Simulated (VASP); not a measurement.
The system is Ir.

```xyz
1
Lattice="0.0000 1.9197 1.9197 1.9197 0.0000 1.9197 1.9197 1.9197 0.0000" Properties=species:S:1:pos:R:3 pbc="T T T"
Ir    0.0000    0.0000    0.0000
```

Base run:

```yaml
Program: VASP 6.6.1
Functional: PBEsol
Potentials_or_basis: VASP PAW PBE potentials, release 64 (Ir)
Cutoff: 500 eV
k_mesh: 18 × 18 × 18
Occupations: fermi-dirac, width 0.05 eV
Spin: no spin polarisation
```

Its results: band gap on the k mesh zero (an odd number of electrons rules out a gap without spin polarisation); pressure -1.8 GPa.

Problem. After a change of settings the same cell gave: band gap on the k mesh zero (an odd number of electrons rules out a gap without spin polarisation); pressure 4.0 GPa. Which change was it?
A. functional from PBEsol to r2SCAN; cutoff from 500 eV to 550 eV
B. functional from PBEsol to PBE; cutoff from 500 eV to 400 eV; further incar settings from ALGO = Normal; EDIFF = 1e-06; NBANDS = 10 to ALGO = Normal; EDIFF = 1e-08; NBANDS = 10
C. functional from PBEsol to PBE

Solution. A.

Caveats: the PAW data sets were made with another functional, which shifts forces and pressure a little; spin-orbit coupling is left out, which moves the levels of the heavy elements; the cell stands under pressure (at least some runs).

Cost: 4 timed runs behind this needed 18 to 66 s of wall time each, on one MPI rank of Intel Xeon 8481C. For example: PBEsol single point, 18 s; PBE single point, 19 s; r2SCAN single point, 66 s. Launch command: `mpirun -np 1 vasp_std > vasp.out`. The times give a sense of scale, and aren't a controlled comparison. The hosts were shared, so the times are rough.
